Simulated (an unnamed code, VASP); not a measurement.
Two plane-wave programs on Li3IF2

```
Li I F
1.0
     5.69166    0.00000    0.00000
    -2.84583    4.92912    0.00000
     0.00000    0.00000    4.21770
Li I F
3 1 2
Direct
  0.62547 0.62547 0.00000
  0.00000 0.37453 0.00000
  0.37453 0.00000 0.00000
  0.00000 0.00000 0.50000
  0.66667 0.33333 0.00000
  0.33333 0.66667 0.00000
```

Alike in both runs: functional PBE; k mesh 6 × 6 × 6; no spin polarisation.

The unnamed code relaxed the structure, and its values are those at the end. VASP's run is a single point on that final structure, the one shown.

|  | VASP | unnamed code |
| --- | --- | --- |
| version | VASP 6.6.1 | unnamed code |
| potentials or method | VASP PAW PBE potentials, release 64 (Li_sv, I, F) | scalar-relativistic, plane waves, PAW |
| plane-wave cutoff (eV) | 520 | 420 |
| occupations | gaussian, width 0.01 eV | fixed |
| valence electrons in the cell | 30 | 40 |

VASP gave:

- gap on the k mesh at the Fermi level (eV): 4.48
- least direct gap on the mesh (eV): 4.48
- rms of the force components (eV/Å): 0.010

Task: Which values does the unnamed code return?

Result: gap on the k mesh at the Fermi level (eV): 4.49; least direct gap on the mesh (eV): 4.49; rms of the force components (eV/Å): 0.000.

VASP's potentials hold 30 valence electrons a cell and the unnamed code's 40, so a difference there can come from the potentials and not from the codes.

Neither program's run includes spin-orbit coupling. Noted on VASP's run: the cutoff is under 1.25 times that of the potentials, so the pressure is a little rough.

Cost of the runs:

- unnamed code: 29 s of wall time on 1 thread of an Arm Neoverse V2, started by `dft run input.yaml --threads 1 --pin off --max-ram 2048MiB --backend cpu --events-out ev --progress --plain --runs-dir out`.

Each run was timed once on a host shared with other jobs, which can slow it. The unnamed code's time covers its whole relaxation, of 4 steps. The unnamed code was a development build.
